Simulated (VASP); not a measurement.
A run of VASP 6.6.1:

POSCAR

```
SnTeSe
1.0
    3.9915429377      0.0000000000      0.0000000000
   -1.9957714689      3.4567775843      0.0000000000
    0.0000000000      0.0000000000     30.3372957568
Sn Se Te
1 1 1
Direct
    0.0000000000      0.0000000000      0.2992540724
    0.3333333333      0.6666666667      0.3499058186
    0.6666666667      0.3333333333      0.2408337398
```

Contents of INCAR.step1:

```
ALGO = Normal ; DIPOL = 0.5 0.5 0.297
EDIFF = 1E-4 ; ENCUT = 520
GGA = PE ; IDIPOL = 3
ISMEAR = -1 ; LASPH = True
LCHARG = False ; LDIPOL = True
LREAL = False ; LWAVE = True
NBANDS = 20 ; NELM = 60
PREC = Accurate ; SIGMA = 0.02
```

The input INCAR.step2:

```
ALGO = Normal ; DIPOL = 0.5 0.5 0.297
EDIFF = 1E-6 ; ENCUT = 520
IDIPOL = 3 ; ISIF = 2
ISMEAR = -1 ; ISTART = 1
LASPH = True ; LCHARG = True
LDIPOL = True ; LELF = True
LMIXTAU = True ; LREAL = False
LVACPOTAV = True ; LVHAR = True
LWAVE = False ; METAGGA = R2SCAN
NBANDS = 20 ; NELM = 60
PREC = Accurate ; SIGMA = 0.02
```

Contents of KPOINTS:

```
k-points
0
Gamma
  12 12 1
```

Potentials or basis: VASP PAW PBE potentials, release 64 (Sn_d, Se, Te).

Launch:

```bash
$ cat potpaw_PBE.64/Sn_d/POTCAR potpaw_PBE.64/Se/POTCAR potpaw_PBE.64/Te/POTCAR > POTCAR
$ cp INCAR.step1 INCAR
$ mpirun -np 1 vasp_std > vasp.out
$ cp INCAR.step2 INCAR
$ mpirun -np 1 vasp_std > vasp.out
```

Hardware: 1 thread of Intel(R) Xeon(R) Platinum 8488C (Sapphire Rapids), with other jobs on the host.

Estimate the wall time of this run.

Run time: 22 min on 1 thread of Intel(R) Xeon(R) Platinum 8488C (Sapphire Rapids), on a shared host, peak memory 0.67 GiB. Counts: k points 19.
